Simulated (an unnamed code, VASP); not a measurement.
# Two plane-wave programs on Al15Ni16

```
Al Ni
1.0
     0.00000    5.78365    5.78365
     5.78365    0.00000    5.78365
     5.78365    5.78365    0.00000
Al Ni
15 16
Cartesian
  1.4440 1.4397 1.4435
  7.1988 4.3328 4.3382
  4.3357 4.3337 1.4738
  7.2287 7.2268 4.3372
  4.3347 1.4722 4.3365
  7.2280 4.3345 7.2286
  10.1201 7.2249 7.2273
  1.4751 4.3355 4.3353
  4.3341 7.2261 7.2280
  4.3367 7.1969 4.3368
  7.2287 10.1191 7.2256
  4.3346 4.3358 7.1978
  7.2283 7.2256 10.1191
  7.2284 7.2280 7.2292
  10.1188 10.1185 10.1205
  0.0035 0.0013 0.0010
  2.8865 2.8869 2.8896
  2.8817 2.8783 0.0056
  5.7855 5.7791 2.8934
  2.8788 0.0010 2.8893
  5.7814 2.8873 5.7823
  5.7832 2.8887 2.8884
  8.6657 5.7861 5.7920
  0.0048 2.8830 2.8841
  2.8909 5.7803 5.7768
  2.8922 5.7806 2.8906
  5.7916 8.6692 5.7846
  2.8891 2.8886 5.7811
  5.7880 5.7891 8.6672
  5.7828 5.7816 5.7854
  8.6707 8.6687 8.6671
```

Alike in both runs: task single point; functional PBE; k mesh 4 × 4 × 4; occupations methfessel-paxton of order 1, width 0.1 eV; no spin polarisation.

|  | VASP | unnamed code |
| --- | --- | --- |
| version | VASP 6.6.1 | unnamed code |
| potentials or method | VASP PAW PBE potentials, release 64 (Al, Ni) | plane-wave PAW DFT |
| plane-wave cutoff (eV) | 520 | 420 |
| valence electrons in the cell | 205 | 333 |

```tsv
	VASP	unnamed code	unnamed code less VASP
rms of the force components (eV/Å)	0.025	0.025	+0.0002
```

With one functional, cell and mesh, what is left measures potentials, basis and numerics. VASP's potentials hold 205 valence electrons a cell and the unnamed code's 333, so a difference there can come from the potentials and not from the codes.

Time and hardware:

|  | VASP | unnamed code |
| --- | --- | --- |
| wall time | not given | 7.6 s |
| run on | 1 MPI rank | 2 threads |
| processor | AMD EPYC 7R13 (Zen 3) | AMD EPYC 7R13 (Zen 3) |
| GPUs | 1 NVIDIA H100 GPU | 1 NVIDIA H100 GPU |
| launch command | `mpirun -np 1 vasp_std > vasp.out` | not recorded |

Each time is that of a single run on a host shared with other jobs, which can slow it. A time includes anything else that the run computed. The unnamed code was a development build.
